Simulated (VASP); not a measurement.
# C (Cm) in VASP: single point with LDA

Aim: the single point of C with LDA.

All numbers are computed with VASP 6.6.1; they aren't measurements. Logs are shortened: lines on timing, memory, paths and dates and some standing lists are left out, and cuts for length are marked.

**1. The cell of the first run**

Symmetry: Cm, No. 8, monoclinic system. Conventional cell: a = 4.315 Å, b = 2.491 Å, c = 10.310 Å, α = 90.00°, β = 96.01°, γ = 90.00°. C (site symmetry m) has 4 C at 1.53 Å within 2.0 Å. C (site symmetry m) has 4 C at 1.53 Å within 2.0 Å. Within 2.0 Å of C (site symmetry m) lie 4 C at 1.53 Å. C (site symmetry m) has 4 C at 1.53 Å within 2.0 Å. Within 2.0 Å of C (site symmetry m) lie 4 C at 1.53 Å. C (site symmetry m) has 4 C at 1.53 Å within 2.0 Å. Within 2.0 Å of C (site symmetry m) lie 4 C at 1.53 to 1.59 Å. C (site symmetry m) has 4 C at 1.53 to 1.55 Å within 2.0 Å.

**2. Single point, LDA (the part above a cut slid along it)**

Contents of INCAR:

```
SYSTEM = C
PREC     = Accurate       ! precision mode
ENCUT    = 1300           ! plane-wave cutoff, eV
EDIFF    = 1E-6           ! SCF threshold, eV
ISMEAR   = 0              ! smearing method
SIGMA    = 0.05           ! smearing width, eV
LREAL    = .FALSE.        ! projectors in reciprocal space
LASPH    = .TRUE.         ! aspherical terms in the spheres
NELM     = 120            ! most SCF steps
ALGO     = Normal         ! electronic algorithm
ISIF     = 2              ! what is computed and relaxed
LWAVE    = .FALSE.        ! write WAVECAR
LCHARG   = .FALSE.        ! write CHGCAR
NBANDS   = 31             ! bands
GGA_COMPAT= .FALSE.
```

Contents of KPOINTS:

```
regular mesh
0
G
  10 10 3
  0 0 0
```

Contents of POSCAR:

```
C
1.0
   -2.4912907516      0.0000000000      0.0000000000
   -1.2456453758     -2.1575210791      0.0000000000
    0.9343585964      0.5394521871     10.2538776052
C
10
Direct
   -0.0479986137     -0.0479986137      0.8741556576
    0.9147685937      0.9147685937      0.7252443424
    0.0982175969      0.0982175969      0.1257869493
    0.8518523831      0.8518523831      0.4736130507
    0.1354750739      0.1354750739      0.2747969895
    0.8145949061      0.8145949061      0.3246030105
    0.2978709091      0.2978709091      0.9242937306
    0.5688990709      0.5688990709      0.6751062694
    0.4190189238      0.4190189238      0.0756656066
    0.5310510562      0.5310510562      0.5237343934
```

Potentials or basis: VASP PAW LDA potentials, release 64 (C_h).

The run is started by

```console
cat potpaw_LDA.64/C_h/POTCAR > POTCAR
mpirun -np 1 vasp_std > vasp.out
```

OUTCAR:

```text
SYSTEM = C
   PREC = Accurate
   ENCUT = 1300
   EDIFF = 1E-6
   ISMEAR = 0
   LREAL = .FALSE.
   LASPH = .TRUE.
   NELM = 120
   ISIF = 2

 ion  position               nearest neighbor table
   1  0.952  0.952  0.874-
   2  0.915  0.915  0.725-
   3  0.098  0.098  0.126-
   4  0.852  0.852  0.474-
   5  0.135  0.135  0.275-
   6  0.815  0.815  0.325-
   7  0.298  0.298  0.924-
   8  0.569  0.569  0.675-
   9  0.419  0.419  0.076-
  10  0.531  0.531  0.524-

  LATTYP: Found a base centered monoclinic cell.
 ALAT       =     4.3150421582
 B/A-ratio  =     0.5773502692
 C/A-ratio  =     2.3894278887
 COS(beta)  =    -0.1046415062

  Lattice vectors:

 A1 = (  -2.4912907516,   0.0000000000,   0.0000000000)
 A2 = (  -1.2456453758,  -2.1575210791,   0.0000000000)
 A3 = (   0.9343585964,   0.5394521871,  10.2538776052)

Analysis of symmetry for initial positions (statically):
=====================================================================
 Subroutine PRICEL returns:
 Original cell was already a primitive cell.

 Routine SETGRP: Setting up the symmetry group for a
 base centered monoclinic supercell.

 Subroutine GETGRP returns: Found  2 space group operations
 (whereof  2 operations were pure point group operations)
 out of a pool of  4 trial point group operations.

The static configuration has the point symmetry C_1h.

Analysis of symmetry for dynamics (positions and initial velocities):
=====================================================================
 Subroutine PRICEL returns:
 Original cell was already a primitive cell.

 Routine SETGRP: Setting up the symmetry group for a
 base centered monoclinic supercell.

 Subroutine GETGRP returns: Found  2 space group operations
 (whereof  2 operations were pure point group operations)
 out of a pool of  4 trial point group operations.

The dynamic configuration has the point symmetry C_1h.

 Subroutine INISYM returns: Found  2 space group operations
 (whereof  2 operations are pure point group operations),
 and found     1 'primitive' translations

----------------------------------------------------------------------------------------

                                     Primitive cell

  volume of cell :      55.1147

  direct lattice vectors                    reciprocal lattice vectors
    -2.491290752  0.000000000  0.000000000    -0.401398351  0.231747446  0.024384271
    -1.245645376 -2.157521079  0.000000000     0.000000000 -0.463494892  0.024384271
     0.934358596  0.539452187 10.253877605     0.000000000  0.000000000  0.097524082

  length of vectors
     2.491290752  2.491290752 10.310482074     0.464135872  0.464135872  0.097524082

  position of ions in fractional coordinates (direct lattice)
     0.952001386  0.952001386  0.874155658
     0.914768594  0.914768594  0.725244342
     0.098217597  0.098217597  0.125786949
     0.851852383  0.851852383  0.473613051
     0.135475074  0.135475074  0.274796989
     0.814594906  0.814594906  0.324603010
     0.297870909  0.297870909  0.924293731
     0.568899071  0.568899071  0.675106269
     0.419018924  0.419018924  0.075665607
     0.531051056  0.531051056  0.523734393

  ion indices of the primitive-cell ions
   primitive index   ion index
                 1           1
                 2           2
                 3           3
                 4           4
                 5           5
                 6           6
                 7           7
                 8           8
                 9           9
                10          10

----------------------------------------------------------------------------------------

 KPOINTS: regular mesh

Automatic generation of k-mesh.
 Grid dimensions read from file:
 generate k-points for:   10   10    3

 Generating k-lattice:

  Cartesian coordinates                     Fractional coordinates (reciprocal lattice)
    -0.040139835  0.023174745  0.002438427     0.100000000  0.000000000 -0.000000000
     0.000000000 -0.046349489  0.002438427     0.000000000  0.100000000 -0.000000000
     0.000000000  0.000000000  0.032508027     0.000000000  0.000000000  0.333333333

  Length of vectors
     0.046413587  0.046413587  0.032508027

  Shift w.r.t. Gamma in fractional coordinates (k-lattice)
     0.000000000  0.000000000  0.000000000

 Subroutine IBZKPT returns following result:
 ===========================================

 Found     86 irreducible k-points:

 Following reciprocal coordinates:
            Coordinates               Weight
  0.000000  0.000000  0.000000      1.000000
  0.100000  0.000000  0.000000      4.000000
  0.200000  0.000000  0.000000      4.000000
  0.300000  0.000000  0.000000      4.000000
  0.400000  0.000000  0.000000      4.000000
  0.500000  0.000000  0.000000      2.000000
[... 16 lines left out ...]
  0.300000  0.300000 -0.000000      2.000000
  0.400000  0.300000  0.000000      4.000000
 [... further k-points ...]
   k-points           NKPTS =     86   k-points in BZ     NKDIM =     86   number of bands    NBANDS=     31
   number of dos      NEDOS =    301   number of ions     NIONS =     10
   total plane-waves  NPLWV = 113400
   dimension x,y,z NGX =    30 NGY =   30 NGZ =  126
   dimension x,y,z NGXF=    60 NGYF=   60 NGZF=  252
   ions per type =              10
   NGX,Y,Z   is equivalent  to a cutoff of  20.02, 20.02, 20.32 a.u.
   NGXF,Y,Z  is equivalent  to a cutoff of  40.04, 40.04, 40.63 a.u.
 SYSTEM =  C
   PREC   = accura    normal or accurate (medium, high low for compatibility)
   ISTART =      0    job   : 0-new  1-cont  2-samecut
   ICHARG =      2    charge: 1-file 2-atom 10-const
   ISPIN  =      1    spin polarized calculation?
   LNONCOLLINEAR =      F non collinear calculations
   LSORBIT =      F    spin-orbit coupling
   LASPH  =      T    aspherical Exc in radial PAW
   ENCUT  = 1300.0 eV  95.55 Ry    9.77 a.u.   7.32  7.32 30.31*2*pi/ulx,y,z
   NELM   =    120;   NELMIN=  2; NELMDL= -5     # of ELM steps
   EDIFF  = 0.1E-05   stopping-criterion for ELM
   LREAL  =      F    real-space projection
   EDIFFG = 0.1E-04   stopping-criterion for IOM
   NSW    =      0    number of steps for IOM
   IBRION =     -1    ionic relax: 0-MD 1-quasi-New 2-CG
   NFREE  =      0    steps in history (QN), initial steepest desc. (CG)
   ISIF   =      2    stress and relaxation
   ISYM   =      2    0-nonsym 1-usesym 2-fastsym
   POTIM  = 0.5000    time-step for ionic-motion
   TEBEG  =    0.0;   TEEND  =   0.0 temperature during run
   PSTRESS=    0.0 pullay stress
   NELECT =      40.0000    total number of electrons
   NUPDOWN=      -1.0000    fix difference up-down
   EMIN   =  10.00;   EMAX   =-10.00  energy-range for DOS
   EFERMI =   0.00;   METHOD = LEGACY
   ISMEAR =     0;   SIGMA  =   0.05  broadening in eV -4-tet -1-fermi 0-gaus
   EFERMI_NEDOS =   21; number of points for ismear=-14 and -15
   IALGO  =     38    algorithm
   IMIX   =      4    mixing-type and parameters
     AMIX     =   0.40;   BMIX     =  1.00
     AMIX_MAG =   1.60;   BMIX_MAG =  1.00
  volume/ion in A,a.u.               =       5.51        37.19
  Fermi-wavevector in a.u.,A,eV,Ry     =   1.471202  2.780169 29.448929  2.164435
  Thomas-Fermi vector in A             =   2.586366
   LORBIT       =      0    0 simple, 1 ext, 2 COOP (PROOUT), +10 PAW based schemes
   GGA     = CA    functional components
   LHFCALC =     F    Hartree Fock is set to
   AEXX    =    0.0000 exact exchange contribution
   IVDW    =     0    specifies the selected vdW correction
   LEPSILON=     F    determine dielectric tensor
   LRPA    =     F    only Hartree local field effects (RPA)
 non-spin polarized calculation
 Gauss-broadening in eV      SIGMA  =   0.05
  energy-cutoff  :     1300.00
  volume of cell :       55.11
 maximum number of plane-waves:      5949
 NGX is ok and might be reduce to    30

 number of electron      40.0000000 magnetization

 Free energy of the ion-electron system (eV)
  ---------------------------------------------------
  ext. energy  EPLUGINS =         0.00000000
  ---------------------------------------------------
  free energy    TOTEN  =      -100.77884217 eV

  energy without entropy =     -100.77884217  energy(sigma->0) =     -100.77884217

 E-fermi :  11.8702     XC(G=0): -13.7972

 val. band max:       11.6585915865   @ k =   0.0000   0.0000   0.0000
 cond. band min:      15.7687847979   @ k =   0.4000   0.4000   0.0000
 fundamental gap:      4.1101932114
 Fermi energy:        11.8701534243

 k-point     1 :       0.0000    0.0000    0.0000
  band No.  band energies     occupation
      1     -10.3884      2.00000
      2      -9.3176      2.00000
      3      -9.2343      2.00000
      4      -6.0859      2.00000
      5      -6.0436      2.00000
      6      -0.3258      2.00000
[... 23 lines left out ...]
     30      19.8498      0.00000
     31      20.0621      0.00000

 k-point     2 :       0.1000    0.0000    0.0000
  band No.  band energies     occupation
      1     -10.1360      2.00000
      2      -9.0947      2.00000
      3      -8.9575      2.00000
      4      -5.9289      2.00000
      5      -5.7261      2.00000
      6      -0.2222      2.00000
[... 23 lines left out ...]
     30      20.0416      0.00000
     31      20.5923      0.00000

 k-point     3 :       0.2000    0.0000    0.0000
  band No.  band energies     occupation
      1      -9.3825      2.00000
      2      -8.3964      2.00000
      3      -8.1651      2.00000
      4      -5.3167      2.00000
      5      -4.9271      2.00000
      6       0.2608      2.00000
[... 703 lines left out ...]
     30      22.0479      0.00000
     31      22.4266      0.00000

 k-point    24 :       0.4000    0.3000    0.0000
  band No.  band energies     occupation
      1      -7.1402      2.00000
      2      -6.4448      2.00000
      3      -5.6993      2.00000
      4      -3.7395      2.00000
      5      -2.4478      2.00000
      6       0.0683      2.00000
[... 23 lines left out ...]
     30      22.2244      0.00000
     31      22.5982      0.00000

 [... further k-points ...]

------------------------ aborting loop because EDIFF is reached ----------------------------------------

  FORCE on cell =-STRESS in cart. coord.  units (eV):
  Direction    XX          YY          ZZ          XY          YZ          ZX
  --------------------------------------------------------------------------------------
  -------------------------------------------------------------------------------------
  Total       -0.1092401      0.3278999      0.5953990     -0.3785744      2.7226853      4.7158293
  in kB       -3.1755952      9.5320065     17.3081666    -11.0051059     79.1480906    137.0885140
  external PRESSURE =       7.8881926 kB  Pullay stress =       0.0000000 kB

 VOLUME and BASIS-vectors are now :
 -----------------------------------------------------------------------------
  energy-cutoff  :     1300.00
  volume of cell :       55.11
      direct lattice vectors                 reciprocal lattice vectors
    -2.491290752  0.000000000  0.000000000    -0.401398351  0.231747446  0.024384271
    -1.245645376 -2.157521079  0.000000000     0.000000000 -0.463494892  0.024384271
     0.934358596  0.539452187 10.253877605     0.000000000  0.000000000  0.097524082

 POSITION                                       TOTAL-FORCE (eV/Angst)
 -----------------------------------------------------------------------------------
     -2.74079     -1.58240      8.96349         0.089656      0.051763      0.014120
     -2.74079     -1.58240      7.43657        -0.203317     -0.117385     -0.049739
     -0.24950     -0.14405      1.28980         0.104960      0.060599     -0.010268
     -2.74079     -1.58240      4.85637         0.021325      0.012312      0.004311
     -0.24950     -0.14405      2.81773         0.234687      0.135496      0.058373
     -2.74079     -1.58240      3.32844        -0.002264     -0.001307     -0.004829
     -0.24950     -0.14405      9.47759        -2.206199     -1.273750      0.001811
     -1.49515     -0.86322      6.92246         0.001757      0.001014      0.000349
     -1.49515     -0.86322      0.77587         1.976344      1.141043     -0.011810
     -1.49515     -0.86322      5.37031        -0.016948     -0.009785     -0.002317
 -----------------------------------------------------------------------------------
    total drift:                               -0.000017     -0.000010      0.000044

  FREE ENERGIE OF THE ION-ELECTRON SYSTEM (eV)
  ---------------------------------------------------
  free  energy   TOTEN  =      -100.7788421665 eV

  energy  without entropy=     -100.7788421665  energy(sigma->0) =     -100.77884217
```

It took 9.6 min on 1 thread of Intel Xeon Platinum 8488C (Sapphire Rapids), shared host; peak memory 0.5 GiB.

What came out:

```
Free energy            : -100.7788 eV
Pressure               : 0.8 GPa
Largest force          : 2.548 eV/Å
Band gap on the k mesh : 4.11 eV (least direct gap 5.05 eV)
```

Forces in eV/Å, atoms in the order of the input:
```
C    0.090  0.052  0.014
C   -0.203 -0.117 -0.050
C    0.105  0.061 -0.010
C    0.021  0.012  0.004
C    0.235  0.135  0.058
C   -0.002 -0.001 -0.005
C   -2.206 -1.274  0.002
C    0.002  0.001  0.000
C    1.976  1.141 -0.012
C   -0.017 -0.010 -0.002
```

Levels at points of the mesh, in eV from the valence-band top:
```csv
k point,band 16,band 17,band 18,band 19,band 20,band 21,band 22,band 23,band 24,band 25
"(0.00, 0.00, 0.00)",-1.54,-1.54,-0.57,-0.28,0.00,5.05,5.21,5.41,6.61,6.69
"(0.50, 0.00, 0.00)",-5.32,-4.88,-4.67,-3.71,-3.15,4.62,4.82,5.62,6.21,6.52
"(0.50, 0.50, 0.00)",-5.76,-4.60,-3.86,-3.74,-3.70,4.36,4.65,5.32,5.55,6.26
```

Caveat: the cell differs from its parent crystal (the part above a cut slid along it); forces of over 1 eV/Å act on the atoms, so gaps and moduli don't describe the material at rest.
